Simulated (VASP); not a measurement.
# Cr (Fm-3m) in VASP: further runs

Cr is run at these levels: BLYP; tasks: single point.

Everything below comes from runs of VASP 6.6.1. Logs are shortened: lines on timing, memory, paths and dates and some standing lists are left out, and cuts for length are marked.

### 1 The cell of the first run

It takes space group Fm-3m (No. 225, cubic). The conventional cell has a = 3.663 Å, b = 3.663 Å, c = 3.663 Å, α = 90.00°, β = 90.00°, γ = 90.00°. Cr (site symmetry m-3m) has 12 Cr at 2.59 Å within 3.4 Å.

This isn't the form of Cr at room conditions, which is bcc.

### 2 Single point, BLYP

The input, INCAR:

```
SYSTEM = Cr
AGGAC = 1.0
AGGAX = 1.0
ALDAC = 0.0
ALDAX = 1.0
ALGO = Normal
EDIFF = 1E-6
ENCUT = 500
GGA = B5
GGA_COMPAT = .False.
ISIF = 2
ISMEAR = -1
LASPH = .True.
LCHARG = .False.
LREAL = .False.
LWAVE = .False.
NBANDS = 12
NELM = 120
PREC = Accurate
SIGMA = 0.1
```

The input, KPOINTS:

```
k-points
0
Gamma
  15 15 15
  0 0 0
```

The input, POSCAR:

```
Cr
1.0
    0.0000000000      1.8314286076      1.8314286076
    1.8314286076      0.0000000000      1.8314286076
    1.8314286076      1.8314286076      0.0000000000
Cr
1
Direct
    0.0000000000      0.0000000000      0.0000000000
```

Potentials or basis: VASP PAW PBE potentials, release 64 (Cr_pv).

Launch:

```
> cat potpaw_PBE.64/Cr_pv/POTCAR > POTCAR
> mpirun -np 1 vasp_std > vasp.out
```

OUTCAR:

```text
SYSTEM = Cr
   EDIFF = 1E-6
   ENCUT = 500
   GGA = B5
   ISIF = 2
   ISMEAR = -1
   LASPH = .True.
   LREAL = .False.
   NELM = 120
   PREC = Accurate

 ion  position               nearest neighbor table
   1  0.000  0.000  0.000-

  LATTYP: Found a face centered cubic cell.
 ALAT       =     3.6628572152

  Lattice vectors:

 A1 = (   0.0000000000,   1.8314286076,   1.8314286076)
 A2 = (   1.8314286076,   0.0000000000,   1.8314286076)
 A3 = (   1.8314286076,   1.8314286076,   0.0000000000)

Analysis of symmetry for initial positions (statically):
=====================================================================
 Subroutine PRICEL returns:
 Original cell was already a primitive cell.

 Routine SETGRP: Setting up the symmetry group for a
 face centered cubic supercell.

 Subroutine GETGRP returns: Found 48 space group operations
 (whereof 48 operations were pure point group operations)
 out of a pool of 48 trial point group operations.

The static configuration has the point symmetry O_h .

Analysis of symmetry for dynamics (positions and initial velocities):
=====================================================================
 Subroutine PRICEL returns:
 Original cell was already a primitive cell.

 Routine SETGRP: Setting up the symmetry group for a
 face centered cubic supercell.

 Subroutine GETGRP returns: Found 48 space group operations
 (whereof 48 operations were pure point group operations)
 out of a pool of 48 trial point group operations.

The dynamic configuration has the point symmetry O_h .

 Subroutine INISYM returns: Found 48 space group operations
 (whereof 48 operations are pure point group operations),
 and found     1 'primitive' translations

----------------------------------------------------------------------------------------

                                     Primitive cell

  volume of cell :      12.2857

  direct lattice vectors                    reciprocal lattice vectors
     0.000000000  1.831428608  1.831428608    -0.273010915  0.273010915  0.273010915
     1.831428608  0.000000000  1.831428608     0.273010915 -0.273010915  0.273010915
     1.831428608  1.831428608  0.000000000     0.273010915  0.273010915 -0.273010915

  length of vectors
     2.590031175  2.590031175  2.590031175     0.472868776  0.472868776  0.472868776

  position of ions in fractional coordinates (direct lattice)
     0.000000000  0.000000000  0.000000000

  ion indices of the primitive-cell ions
   primitive index   ion index
                 1           1

----------------------------------------------------------------------------------------

 KPOINTS: k-points

Automatic generation of k-mesh.
 Grid dimensions read from file:
 generate k-points for:   15   15   15

 Generating k-lattice:

  Cartesian coordinates                     Fractional coordinates (reciprocal lattice)
    -0.018200728  0.018200728  0.018200728     0.066666667  0.000000000  0.000000000
     0.018200728 -0.018200728  0.018200728     0.000000000  0.066666667  0.000000000
     0.018200728  0.018200728 -0.018200728     0.000000000  0.000000000  0.066666667

  Length of vectors
     0.031524585  0.031524585  0.031524585

  Shift w.r.t. Gamma in fractional coordinates (k-lattice)
     0.000000000  0.000000000  0.000000000

 Subroutine IBZKPT returns following result:
 ===========================================

 Found    120 irreducible k-points:

 Following reciprocal coordinates:
            Coordinates               Weight
  0.000000  0.000000  0.000000      1.000000
  0.066667  0.000000  0.000000      8.000000
  0.133333  0.000000  0.000000      8.000000
  0.200000  0.000000  0.000000      8.000000
  0.266667  0.000000  0.000000      8.000000
  0.333333  0.000000  0.000000      8.000000
[... 16 lines left out ...]
  0.133333  0.133333  0.000000      6.000000
  0.200000  0.133333  0.000000     24.000000
 [... further k-points ...]
   k-points           NKPTS =    120   k-points in BZ     NKDIM =    120   number of bands    NBANDS=     12
   number of dos      NEDOS =    301   number of ions     NIONS =      1
   total plane-waves  NPLWV =   8000
   dimension x,y,z NGX =    20 NGY =   20 NGZ =   20
   dimension x,y,z NGXF=    40 NGYF=   40 NGZF=   40
   ions per type =               1
   NGX,Y,Z   is equivalent  to a cutoff of  12.84, 12.84, 12.84 a.u.
   NGXF,Y,Z  is equivalent  to a cutoff of  25.67, 25.67, 25.67 a.u.
 SYSTEM =  Cr
   PREC   = accura    normal or accurate (medium, high low for compatibility)
   ISTART =      0    job   : 0-new  1-cont  2-samecut
   ICHARG =      2    charge: 1-file 2-atom 10-const
   ISPIN  =      1    spin polarized calculation?
   LNONCOLLINEAR =      F non collinear calculations
   LSORBIT =      F    spin-orbit coupling
   LASPH  =      T    aspherical Exc in radial PAW
   ENCUT  =  500.0 eV  36.75 Ry    6.06 a.u.   4.72  4.72  4.72*2*pi/ulx,y,z
   NELM   =    120;   NELMIN=  2; NELMDL= -5     # of ELM steps
   EDIFF  = 0.1E-05   stopping-criterion for ELM
   LREAL  =      F    real-space projection
   EDIFFG = 0.1E-04   stopping-criterion for IOM
   NSW    =      0    number of steps for IOM
   IBRION =     -1    ionic relax: 0-MD 1-quasi-New 2-CG
   NFREE  =      0    steps in history (QN), initial steepest desc. (CG)
   ISIF   =      2    stress and relaxation
   ISYM   =      2    0-nonsym 1-usesym 2-fastsym
   POTIM  = 0.5000    time-step for ionic-motion
   TEBEG  =    0.0;   TEEND  =   0.0 temperature during run
   PSTRESS=    0.0 pullay stress
   NELECT =      12.0000    total number of electrons
   NUPDOWN=      -1.0000    fix difference up-down
   EMIN   =  10.00;   EMAX   =-10.00  energy-range for DOS
   EFERMI =   0.00;   METHOD = LEGACY
   ISMEAR =    -1;   SIGMA  =   0.10  broadening in eV -4-tet -1-fermi 0-gaus
   EFERMI_NEDOS =   21; number of points for ismear=-14 and -15
   IALGO  =     38    algorithm
   IMIX   =      4    mixing-type and parameters
     AMIX     =   0.40;   BMIX     =  1.00
     AMIX_MAG =   1.60;   BMIX_MAG =  1.00
  volume/ion in A,a.u.               =      12.29        82.91
  Fermi-wavevector in a.u.,A,eV,Ry     =   1.624309  3.069498 35.897325  2.638379
  Thomas-Fermi vector in A             =   2.717617
   LORBIT       =      0    0 simple, 1 ext, 2 COOP (PROOUT), +10 PAW based schemes
   GGA     = B5    functional components
   LHFCALC =     F    Hartree Fock is set to
   AEXX    =    0.0000 exact exchange contribution
   IVDW    =     0    specifies the selected vdW correction
   LEPSILON=     F    determine dielectric tensor
   LRPA    =     F    only Hartree local field effects (RPA)
 non-spin polarized calculation
  energy-cutoff  :      500.00
  volume of cell :       12.29
 maximum number of plane-waves:       331
   NGX =  9   NGY =  9   NGZ =  9

 number of electron      11.9999997 magnetization

 Free energy of the ion-electron system (eV)
  ---------------------------------------------------
  ext. energy  EPLUGINS =         0.00000000
  ---------------------------------------------------
  free energy    TOTEN  =        -7.98554130 eV

  energy without entropy =       -7.92457732  energy(sigma->0) =       -7.95505931

 E-fermi :  10.3723     XC(G=0): -12.7338

 val. band max:       10.3655804114   @ k =   0.2667   0.2000   0.0000
 cond. band min:      10.3732524459   @ k =  -0.4667   0.1333   0.0667
 fundamental gap:      0.0076720345
 Fermi energy:        10.3722873626

 k-point     1 :       0.0000    0.0000    0.0000
  band No.  band energies     occupation
      1     -31.9139      2.00000
      2     -31.9139      2.00000
      3     -31.9139      2.00000
      4       3.1717      2.00000
      5       9.9165      1.97925
      6       9.9165      1.97925
      7       9.9165      1.97925
      8      11.6170      0.00001
      9      11.6170      0.00001
     10      17.5390      0.00000
     11      30.1416      0.00000
     12      35.5411      0.00000

 k-point     2 :       0.0667    0.0000    0.0000
  band No.  band energies     occupation
      1     -31.9480      2.00000
      2     -31.9182      2.00000
      3     -31.9182      2.00000
      4       3.3471      2.00000
      5       9.8376      1.99052
      6       9.9734      1.96365
      7       9.9734      1.96364
      8      11.5863      0.00001
      9      11.5863      0.00001
     10      17.5390      0.00000
     11      30.1815      0.00000
     12      34.0824      0.00000

 k-point     3 :       0.1333    0.0000    0.0000
  band No.  band energies     occupation
      1     -32.0441      2.00000
      2     -31.9305      2.00000
      3     -31.9305      2.00000
      4       3.8537      2.00000
      5       9.6363      1.99873
      6      10.1103      1.86429
      7      10.1103      1.86429
      8      11.5316      0.00002
      9      11.5316      0.00002
     10      17.5390      0.00000
     11      29.8323      0.00000
     12      32.0310      0.00000

 k-point     4 :       0.2000    0.0000    0.0000
  band No.  band energies     occupation
      1     -32.1840      2.00000
      2     -31.9484      2.00000
      3     -31.9484      2.00000
      4       4.6229      2.00000
      5       9.4139      1.99986
      6      10.2182      1.64715
      7      10.2182      1.64713
      8      11.5675      0.00001
      9      11.5676      0.00001
     10      17.5390      0.00000
     11      27.9258      0.00000
     12      31.2591      0.00000

 k-point     5 :       0.2667    0.0000    0.0000
  band No.  band energies     occupation
      1     -32.3423      2.00000
      2     -31.9690      2.00000
      3     -31.9690      2.00000
      4       5.5010      2.00000
      5       9.3442      1.99993
      6      10.1866      1.72997
      7      10.1866      1.72996
      8      11.8000      0.00000
      9      11.8000      0.00000
     10      17.5390      0.00000
     11      25.4388      0.00000
     12      30.7389      0.00000
[... 228 lines left out ...]
      1     -32.1000      2.00000
      2     -31.9621      2.00000
      3     -31.9299      2.00000
      4       4.2307      2.00000
      5       9.4725      1.99975
      6      10.2012      1.69390
      7      10.2202      1.64138
      8      11.3150      0.00016
      9      11.7150      0.00000
     10      17.5390      0.00000
     11      29.4537      0.00000
     12      31.1503      0.00000

 k-point    22 :      -0.0667    0.0667    0.0000
  band No.  band energies     occupation
      1     -31.9956      2.00000
      2     -31.9378      2.00000
      3     -31.9197      2.00000
      4       3.6332      2.00000
      5       9.6998      1.99760
      6      10.0559      1.91888
      7      10.0817      1.89630
      8      11.4506      0.00004
      9      11.6393      0.00001
     10      17.5390      0.00000
     11      30.1785      0.00000
     12      32.7864      0.00000

 k-point    23 :       0.1333    0.1333    0.0000
  band No.  band energies     occupation
      1     -32.0406      2.00000
      2     -31.9589      2.00000
      3     -31.9589      2.00000
      4       4.0747      2.00000
      5       9.3970      1.99988
      6      10.2957      1.36543
      7      10.2957      1.36543
      8      11.1300      0.00102
      9      11.7919      0.00000
     10      17.5390      0.00000
     11      30.4404      0.00000
     12      32.6506      0.00000

 k-point    24 :       0.2000    0.1333    0.0000
  band No.  band energies     occupation
      1     -32.1315      2.00000
      2     -31.9819      2.00000
      3     -31.9758      2.00000
      4       4.6420      2.00000
      5       9.1493      1.99999
      6      10.4187      0.77220
      7      10.4809      0.50454
      8      11.0261      0.00289
      9      11.8853      0.00000
     10      17.5390      0.00000
     11      29.8342      0.00000
     12      31.1830      0.00000

 [... further k-points ...]

------------------------ aborting loop because EDIFF is reached ----------------------------------------

  FORCE on cell =-STRESS in cart. coord.  units (eV):
  Direction    XX          YY          ZZ          XY          YZ          ZX
  --------------------------------------------------------------------------------------
  -------------------------------------------------------------------------------------
  Total       -0.0191171     -0.0191171     -0.0191171     -0.0000000     -0.0000000      0.0000000
  in kB       -2.4930578     -2.4930578     -2.4930578     -0.0000000     -0.0000000      0.0000000
  external PRESSURE =      -2.4930578 kB  Pullay stress =       0.0000000 kB

 VOLUME and BASIS-vectors are now :
 -----------------------------------------------------------------------------
  energy-cutoff  :      500.00
  volume of cell :       12.29
      direct lattice vectors                 reciprocal lattice vectors
     0.000000000  1.831428608  1.831428608    -0.273010915  0.273010915  0.273010915
     1.831428608  0.000000000  1.831428608     0.273010915 -0.273010915  0.273010915
     1.831428608  1.831428608  0.000000000     0.273010915  0.273010915 -0.273010915

 POSITION                                       TOTAL-FORCE (eV/Angst)
 -----------------------------------------------------------------------------------
      0.00000      0.00000      0.00000        -0.000000     -0.000000      0.000000
 -----------------------------------------------------------------------------------
    total drift:                                0.000000      0.000000      0.000000

  FREE ENERGIE OF THE ION-ELECTRON SYSTEM (eV)
  ---------------------------------------------------
  free  energy   TOTEN  =        -7.9855412987 eV

  energy  without entropy=       -7.9245773246  energy(sigma->0) =       -7.95505931
```

Run time: 20 s. Hardware: 1 thread of Intel Xeon 8259CL, shared host; peak memory 0.14 GiB.

Results:

```yaml
Free_energy: -7.9855 eV
Pressure: -0.2 GPa
Band_gap_on_the_k_mesh: zero (bands 6 and 7 overlap by 2.81 eV)
```

Levels at points of the mesh, in eV from the Fermi level:
```
           k point  band 4  band 5  band 6  band 7  band 8  band 9
(0.00, 0.00, 0.00)   -7.20   -0.46   -0.46   -0.46    1.24    1.24
```

Caveat: an empty level that is flat over the whole mesh can mark a ghost state of the potentials, or a narrow d or f band; the PAW data sets were made with another functional, which shifts forces and pressure a little; the run has no spin polarisation.

### 3 Single point, BLYP (10.81 Å³/atom)

This run uses another cell than the first one, of 10.81 Å³/atom.

The input, INCAR:

```
  PREC = Accurate
  ENCUT = 500
  EDIFF = 1E-6
  ISMEAR = -1
  SIGMA = 0.1
  LREAL = False
  LASPH = True
  NELM = 120
  ALGO = Normal
  ISIF = 2
  LWAVE = False
  LCHARG = True
  GGA = B5
  ALDAX = 1.0
  AGGAX = 1.0
  AGGAC = 1.0
  ALDAC = 0.0
  LELF = True
  LVHAR = True
  NBANDS = 12
  GGA_COMPAT = False
```

The input, KPOINTS:

```
regular mesh
0
Gamma
  17 17 17
```

The input, POSCAR:

```
Cr
1.0
    0.0000000000      1.7550286795      1.7550286795
    1.7550286795      0.0000000000      1.7550286795
    1.7550286795      1.7550286795      0.0000000000
Cr
1
Direct
    0.0000000000      0.0000000000      0.0000000000
```

Potentials or basis: VASP PAW PBE potentials, release 64 (Cr_pv).

Launch:

```
> cat potpaw_PBE.64/Cr_pv/POTCAR > POTCAR
> mpirun -np 1 vasp_std > vasp.out
```

OUTCAR:

```text
PREC = Accurate
   ENCUT = 500
   EDIFF = 1E-6
   ISMEAR = -1
   LREAL = False
   LASPH = True
   NELM = 120
   ISIF = 2
   GGA = B5

 ion  position               nearest neighbor table
   1  0.000  0.000  0.000-

  LATTYP: Found a face centered cubic cell.
 ALAT       =     3.5100573590

  Lattice vectors:

 A1 = (   0.0000000000,   1.7550286795,   1.7550286795)
 A2 = (   1.7550286795,   0.0000000000,   1.7550286795)
 A3 = (   1.7550286795,   1.7550286795,   0.0000000000)

Analysis of symmetry for initial positions (statically):
=====================================================================
 Subroutine PRICEL returns:
 Original cell was already a primitive cell.

 Routine SETGRP: Setting up the symmetry group for a
 face centered cubic supercell.

 Subroutine GETGRP returns: Found 48 space group operations
 (whereof 48 operations were pure point group operations)
 out of a pool of 48 trial point group operations.

The static configuration has the point symmetry O_h .

[... 166 lines left out ...]
  band No.  band energies     occupation
      1     -29.8904      2.00000
      2     -29.8904      2.00000
      3     -29.8904      2.00000
      4       4.5840      2.00000
      5      11.6112      1.99245
      6      11.6112      1.99245
      7      11.6112      1.99245
      8      13.6462      0.00000
      9      13.6462      0.00000
     10      19.4993      0.00000
     11      32.7622      0.00000
     12      38.9771      0.00000
[... 331 lines left out ...]
 k-point    24 :      -0.1176    0.0588    0.0000
  band No.  band energies     occupation
      1     -30.1163      2.00000
      2     -29.9466      2.00000
      3     -29.9081      2.00000
      4       5.5138      2.00000
      5      11.1760      1.99990
      6      11.9003      1.87231
      7      11.9106      1.85941
      8      13.3340      0.00002
      9      13.7054      0.00000
     10      19.4994      0.00000
     11      32.9359      0.00000
     12      34.7832      0.00000

 [... further k-points ...]

------------------------ aborting loop because EDIFF is reached ----------------------------------------

  FORCE on cell =-STRESS in cart. coord.  units (eV):
  Direction    XX          YY          ZZ          XY          YZ          ZX
  --------------------------------------------------------------------------------------
  -------------------------------------------------------------------------------------
  Total        2.4109143      2.4109143      2.4109143      0.0000000      0.0000000      0.0000000
  in kB      357.2808176    357.2808176    357.2808176      0.0000000      0.0000000      0.0000000
  external PRESSURE =     357.2808176 kB  Pullay stress =       0.0000000 kB

 VOLUME and BASIS-vectors are now :
 -----------------------------------------------------------------------------
  energy-cutoff  :      500.00
  volume of cell :       10.81
      direct lattice vectors                 reciprocal lattice vectors
     0.000000000  1.755028680  1.755028680    -0.284895629  0.284895629  0.284895629
     1.755028680  0.000000000  1.755028680     0.284895629 -0.284895629  0.284895629
     1.755028680  1.755028680  0.000000000     0.284895629  0.284895629 -0.284895629

 POSITION                                       TOTAL-FORCE (eV/Angst)
 -----------------------------------------------------------------------------------
      0.00000      0.00000      0.00000         0.000000      0.000000      0.000000
 -----------------------------------------------------------------------------------
    total drift:                                0.000000     -0.000000     -0.000000

  FREE ENERGIE OF THE ION-ELECTRON SYSTEM (eV)
  ---------------------------------------------------
  free  energy   TOTEN  =        -7.8387256762 eV

  energy  without entropy=       -7.7870253210  energy(sigma->0) =       -7.81287550
```

stdout:

```text
POSCAR found type information on POSCAR Cr
 POSCAR found :  1 types and       1 ions
 scaLAPACK will be used
 -----------------------------------------------------------------------------
|                                                                             |
|                                                                             |
|     You enforced a specific xc type in the INCAR file but a different       |
|     I HOPE YOU KNOW WHAT YOU ARE DOING!                                     |
|                                                                             |
 -----------------------------------------------------------------------------

 LDA part: xc-table for (Slater(with rela. corr.)+VWN5), standard interpolation
 POSCAR, INCAR and KPOINTS ok, starting setup
 FFT: planning ... GRIDC
 FFT: planning ... GRID_SOFT
 FFT: planning ... GRID
 WAVECAR not read
 entering main loop
```

It took 28 s on 1 thread of Intel Xeon 8259CL, shared host; peak memory 0.13 GiB.

What came out:

```
Free energy            : -7.8387 eV
Pressure               : 35.7 GPa
Band gap on the k mesh : zero (bands 6 and 7 overlap by 3.37 eV)
```

Caveat: the cell stands under pressure; an empty level that is flat over the whole mesh can mark a ghost state of the potentials, or a narrow d or f band; the PAW data sets were made with another functional, which shifts forces and pressure a little; the run has no spin polarisation.

[end of part 1 of 2]
